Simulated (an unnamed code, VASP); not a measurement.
**One calculation of In4PN3, two programs**

File POSCAR:

```
In4PN3
1.0
   -2.6511677190      2.6511677190      5.2019049884
    2.6511677190     -2.6511677190      5.2019049884
    2.6511677190      2.6511677190     -5.2019049884
N In P
3 4 1
Direct
    0.2500000000      0.7500000000      0.5000000000
    0.5000000000      0.5000000000      0.0000000000
    0.7500000000      0.2500000000      0.5000000000
    0.8596626158      0.4111234247      0.0000000000
    0.1403373842      0.1403373842      0.5514608088
    0.4111234247      0.8596626158      0.0000000000
    0.5888765753      0.5888765753      0.4485391912
    0.0000000000      0.0000000000      0.0000000000
```

File INCAR.step1:

```
SYSTEM = In4PN3
PREC     = Accurate       ! precision mode
ENCUT    = 520            ! plane-wave cutoff, eV
ISMEAR   = -1             ! smearing method
SIGMA    = 0.02           ! smearing width, eV
LREAL    = .False.        ! projectors in reciprocal space
LASPH    = .True.         ! aspherical terms in the spheres
NELM     = 100            ! most SCF steps
NBANDS   = 46             ! bands
GGA      = PE             ! functional
ALGO     = Normal         ! electronic algorithm
EDIFF    = 1E-4           ! SCF threshold, eV
LWAVE    = .True.         ! write WAVECAR
LCHARG   = .False.        ! write CHGCAR
```

Contents of INCAR.step2:

```
SYSTEM = In4PN3
PREC     = Accurate       ! precision mode
ENCUT    = 520            ! plane-wave cutoff, eV
EDIFF    = 1E-6           ! SCF threshold, eV
ISMEAR   = -1             ! smearing method
SIGMA    = 0.02           ! smearing width, eV
LREAL    = .False.        ! projectors in reciprocal space
LASPH    = .True.         ! aspherical terms in the spheres
NELM     = 100            ! most SCF steps
ALGO     = Normal         ! electronic algorithm
ISIF     = 2              ! what is computed and relaxed
LWAVE    = .False.        ! write WAVECAR
LCHARG   = .False.        ! write CHGCAR
METAGGA  = R2SCAN         ! meta-GGA
LMIXTAU  = .True.       
NBANDS   = 46             ! bands
ISTART   = 1
```

Contents of KPOINTS:

```
Automatic mesh
0
Gamma
  6 6 6
  0 0 0
```

Input for the unnamed code:

```yaml
crystal:
  lattice:
    - [-2.651167719, 2.651167719, 5.2019049884]
    - [2.651167719, -2.651167719, 5.2019049884]
    - [2.651167719, 2.651167719, -5.2019049884]
  atoms:
    - { symbol: "N", position: [0.25, 0.75, 0.5] }
    - { symbol: In, position: [0.8596626158, 0.4111234247, 0.0] }
    - { symbol: "N", position: [0.5, 0.5, 0.0] }
    - { symbol: In, position: [0.1403373842, 0.1403373842, 0.5514608088] }
    - { symbol: "N", position: [0.75, 0.25, 0.5] }
    - { symbol: In, position: [0.4111234247, 0.8596626158, 0.0] }
    - { symbol: P, position: [0.0, 0.0, 0.0] }
    - { symbol: In, position: [0.5888765753, 0.5888765753, 0.4485391912] }
kpoints:
  mp_grid: { grid: [6, 6, 6] }
hamiltonian:
  xc: r2scan
scf:
  occupations: { method: fermi_dirac, width: 0.02 }
  n_extra_bands: 6
output:
  forces: true
  stress: true
  eigenvalues: true
```

Alike in both runs: task single point; functional r2SCAN; k mesh 6 × 6 × 6; occupations fermi-dirac, width 0.02 eV; no spin polarisation.

|  | VASP | unnamed code |
| --- | --- | --- |
| version | VASP 6.6.1 | unnamed code |
| potentials or method | VASP PAW PBE potentials, release 64 (N, In_d, P) | plane waves, PAW |
| plane-wave cutoff (eV) | 520 | 500 |
| valence electrons in the cell | 72 | 72 |

```tsv
	VASP	unnamed code	unnamed code less VASP
pressure (GPa)	-3.0	-3.2	-0.22
rms of the force components (eV/Å)	0.029	0.013	-0.0159
```

VASP's potentials were made for PBE, not for r2SCAN.

Run times:

- unnamed code: 18 s of wall time on 2 threads of an Arm Neoverse V2, started by `dft run input.yaml --threads 2 --pin off --max-ram 3686MiB --backend cpu --events-out ev --progress --plain --runs-dir out`.

Each time is that of a single run on a shared host, so it is rough. A run may also have computed things that aren't shown. The unnamed code was a development build.
